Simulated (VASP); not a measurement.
Runs of VASP 6.6.1 on CaH. The structure is that of space group P6_3/mmc (No. 194), or close to it. The cells are those of the table. The cell was generated, and may not be a known phase.

```tsv
task	cell	k mesh	cutoff (eV)	gap on the mesh (eV)	pressure (GPa)	relaxed volume (Å³/atom)
single point	a = 3.719, b = 3.719, c = 4.699 Å, angles 90.0, 90.0, 120.0°, 4 atoms	6 × 6 × 4	520	none	8.8	-
relaxation of cell and atoms	relaxed from a = 3.713, b = 3.713, c = 5.805 Å, angles 90.0, 90.0, 120.0°, 4 atoms	12 × 12 × 8	600	none	0.0	17.35
single point	a = 3.717, b = 3.717, c = 5.795 Å, angles 90.0, 90.0, 120.0°, 4 atoms	12 × 12 × 8	520	none	0.0	-
single point	a = 3.713, b = 3.713, c = 5.805 Å, angles 90.0, 90.0, 120.0°, 4 atoms	6 × 6 × 4	520	none	0.1	-
relaxation of cell and atoms	relaxed from a = 3.719, b = 3.719, c = 4.699 Å, angles 90.0, 90.0, 120.0°, 4 atoms	6 × 6 × 4	600	none	-0.1	(a)
```

Alike in all rows: level PBE; potentials or basis VASP PAW PBE potentials, release 64 (Ca_sv, H); no spin polarisation; smearing gaussian 0.1 eV.

Estimate the missing entries.

(a) 17.40.

Caveats: the stress differs along the axes, from 4 to 18 GPa (at least some runs); the volume moved by over 15 % at a fixed basis, so the end points are rough (at least some runs).

A gap of «none» marks levels without a gap at the run's occupations.

Wall time of the runs with 4 atoms in the input: PBE single point (3 runs), 70 s to 5.5 min each; PBE cell relaxation (2 runs), 6.2 to 7.5 min each. They ran on one MPI rank of AMD EPYC 7R13. Launch command: `mpirun -np 1 vasp_std > vasp.out`. This isn't a like-for-like benchmark. The hosts were shared, so the times are rough.
